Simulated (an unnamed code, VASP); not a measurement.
**H: VASP beside the unnamed code**

The input POSCAR:

```
H
1.0
    7.1137870000      0.0000000000      0.0000000000
    0.0000000000      7.1137870000      0.0000000000
    0.0000000000      0.0000000000      7.1137870000
H
24
Direct
    0.3857859000     -0.0086095000      0.8853367000
    0.3462980000      0.0842102000      0.8616017000
    0.4606418000      0.7982081000      0.2370290000
    0.3608904000      0.8173501000      0.2165018000
    0.9558631000      0.4710952000      0.1261262000
    0.8525444000      0.4789702000      0.1249536000
    0.7377291000      0.0919078000      0.1869820000
    0.7396181000      0.0886398000      0.0834258000
    0.3520721000      0.6988200000      0.5053531000
    0.3004928000      0.7039722000      0.5950813000
    0.7277119000      0.3198403000      0.4973722000
    0.6926680000      0.3896213000      0.5654947000
    0.1721129000      0.0378398000      0.4933710000
    0.2404042000      0.0749553000      0.4248373000
    0.4004299000      0.2579371000      0.5894456000
    0.4977273000      0.2247975000      0.5762876000
    0.6759995000      0.7539052000      0.7365192000
    0.6578171000      0.7553465000      0.6345121000
    0.0462579000      0.5873605000      0.4669748000
    0.0729528000      0.5681581000      0.3687059000
    0.6679343000      0.0109763000      0.7074381000
    0.6908326000      0.1113880000      0.7188966000
    0.9252249000      0.5682793000      0.7932048000
    0.9312187000      0.5781594000      0.6902262000
```

INCAR.step1

```
SYSTEM = H
ALGO     = Normal         ! electronic algorithm
EDIFF    = 1E-4           ! SCF threshold, eV
ENCUT    = 520            ! plane-wave cutoff, eV
GGA      = PE             ! functional
ISMEAR   = -1             ! smearing method
LASPH    = .True.         ! aspherical terms in the spheres
LCHARG   = .False.        ! write CHGCAR
LREAL    = Auto         
LWAVE    = .True.         ! write WAVECAR
NELM     = 80             ! most SCF steps
PREC     = Accurate       ! precision mode
SIGMA    = 0.05           ! smearing width, eV
```

Contents of INCAR.step2:

```
SYSTEM = H
ALGO     = Normal         ! electronic algorithm
EDIFF    = 1E-6           ! SCF threshold, eV
EDIFFG   = -0.3           ! ionic threshold
ENCUT    = 520            ! plane-wave cutoff, eV
IBRION   = 2              ! ionic algorithm
ISIF     = 2              ! what is computed and relaxed
ISMEAR   = -1             ! smearing method
ISTART   = 1            
LASPH    = .True.         ! aspherical terms in the spheres
LCHARG   = .False.        ! write CHGCAR
LMIXTAU  = .True.       
LREAL    = Auto         
LWAVE    = .False.        ! write WAVECAR
METAGGA  = R2SCAN         ! meta-GGA
NELM     = 80             ! most SCF steps
NSW      = 35             ! ionic steps
PREC     = Accurate       ! precision mode
SIGMA    = 0.05           ! smearing width, eV
```

KPOINTS

```
k-points
0
Gamma
  1 1 1
  0 0 0
```

Input for the unnamed code:

```yaml
crystal:
  lattice:
    - [7.113787, 0.0, 0.0]
    - [0.0, 7.113787, 0.0]
    - [0.0, 0.0, 7.113787]
  atoms:
    - { symbol: H, position: [0.3857859, -0.0086095, 0.8853367] }
    - { symbol: H, position: [0.346298, 0.0842102, 0.8616017] }
    - { symbol: H, position: [0.4606418, 0.7982081, 0.237029] }
    - { symbol: H, position: [0.3608904, 0.8173501, 0.2165018] }
    - { symbol: H, position: [0.9558631, 0.4710952, 0.1261262] }
    - { symbol: H, position: [0.8525444, 0.4789702, 0.1249536] }
    - { symbol: H, position: [0.7377291, 0.0919078, 0.186982] }
    - { symbol: H, position: [0.7396181, 0.0886398, 0.0834258] }
    - { symbol: H, position: [0.3520721, 0.69882, 0.5053531] }
    - { symbol: H, position: [0.3004928, 0.7039722, 0.5950813] }
    - { symbol: H, position: [0.7277119, 0.3198403, 0.4973722] }
    - { symbol: H, position: [0.692668, 0.3896213, 0.5654947] }
    - { symbol: H, position: [0.1721129, 0.0378398, 0.493371] }
    - { symbol: H, position: [0.2404042, 0.0749553, 0.4248373] }
    - { symbol: H, position: [0.4004299, 0.2579371, 0.5894456] }
    - { symbol: H, position: [0.4977273, 0.2247975, 0.5762876] }
    - { symbol: H, position: [0.6759995, 0.7539052, 0.7365192] }
    - { symbol: H, position: [0.6578171, 0.7553465, 0.6345121] }
    - { symbol: H, position: [0.0462579, 0.5873605, 0.4669748] }
    - { symbol: H, position: [0.0729528, 0.5681581, 0.3687059] }
    - { symbol: H, position: [0.6679343, 0.0109763, 0.7074381] }
    - { symbol: H, position: [0.6908326, 0.111388, 0.7188966] }
    - { symbol: H, position: [0.9252249, 0.5682793, 0.7932048] }
    - { symbol: H, position: [0.9312187, 0.5781594, 0.6902262] }
basis:
  ecutwfc: 500.0
kpoints:
  mp_grid: { grid: [1, 1, 1] }
hamiltonian:
  xc: r2scan
scf:
  occupations: { method: fermi_dirac, width: 0.05 }
  lower_state_search: "off"
relax:
  f_tol: 0.3
  max_steps: 15
  adjacent_minimum: "off"
output:
  write_density: true
  write_potential: true
  elf: true
  volumetric_format: npy
```

Alike in both runs: task relaxation of the atoms; functional r2SCAN; k mesh 1 × 1 × 1; occupations fermi-dirac, width 0.05 eV; no spin polarisation.

|  | VASP | unnamed code |
| --- | --- | --- |
| version | VASP 6.6.1 | unnamed code |
| potentials or method | VASP PAW PBE potentials, release 64 (H) | scalar-relativistic, plane waves, PAW |
| plane-wave cutoff (eV) | 520 | 500 |
| valence electrons in the cell | 24 | 24 |

The unnamed code gave:

- gap on the k mesh at the Fermi level, each at its own relaxed structure (eV): 9.96

Estimate VASP's values.

gap on the k mesh at the Fermi level, each at its own relaxed structure (eV): 9.65.

VASP's potentials were made for PBE, not for r2SCAN. The unnamed code's warnings: xc potential rough in thin density.

Run times:

|  | VASP | unnamed code |
| --- | --- | --- |
| wall time | not given | 104 s |
| run on | 1 core | 1 thread |
| processor | Intel Xeon Platinum 8259CL (Skylake/Cascade Lake) | Arm Neoverse V2 |
| launch command | `mpirun -np 1 vasp_gam > vasp.out` | `dft run input.yaml --threads 1 --pin off --max-ram 3072MiB --backend cpu --events-out ev --progress --plain --runs-dir out` |

Each time is that of a single run on a host shared with other jobs, which can slow it. The unnamed code's time covers its whole relaxation, of 5 steps. The unnamed code was a development build. These times show the scale of the cost.
